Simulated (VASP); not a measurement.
**CaH: single point with PBE**

Crystal: CaH.

```
Ca H
1.0
     3.71298    0.00000    0.00000
    -1.85649    3.21553    0.00000
     0.00000    0.00000    5.80458
Ca H
2 2
Cartesian
  0.0000 2.1437 1.4511
  1.8565 1.0718 4.3534
  0.0000 0.0000 0.0000
  0.0000 0.0000 2.9023
```

The cell was generated, and may not be a known phase.

```
Program             : VASP 6.6.1
Task                : single point
Functional          : PBE
Potentials or basis : VASP PAW PBE potentials, release 64 (Ca_sv, H)
Cutoff              : 520 eV
k mesh              : 6 × 6 × 4
Occupations         : gaussian, width 0.1 eV
Spin                : no spin polarisation
```

```json
{
 "Pressure": "0.1 GPa",
 "Band gap on the k mesh": "zero (bands 11 and 12 overlap by 1.56 eV)"
}
```

Stress tensor (GPa, compression positive):
```
0.05 0.00 0.00
0.00 0.05 0.00
0.00 0.00 0.17
```

Levels at points of the mesh, in eV from the Fermi level:
```
           k point  band 7  band 8  band 9  band 10  band 11  band 12  band 13  band 14  band 15  band 16
(0.00, 0.00, 0.00)  -22.40  -22.40   -6.78    -3.83    -1.27     2.28     2.28     2.62     2.94     2.94
(0.50, 0.00, 0.00)  -22.50  -22.42   -4.84    -3.78    -1.44     0.20     1.43     2.00     2.04     4.52
(0.00, 0.00, 0.50)  -22.42  -22.42   -5.68    -5.68     1.11     1.11     2.29     2.29     2.29     2.29
(0.50, 0.00, 0.50)  -22.46  -22.46   -4.42    -4.42    -0.30    -0.30     1.30     1.30     2.95     2.95
```

Run time: 100 s on 1 thread of AMD EPYC 7R13, on a shared host, peak memory 0.16 GiB.
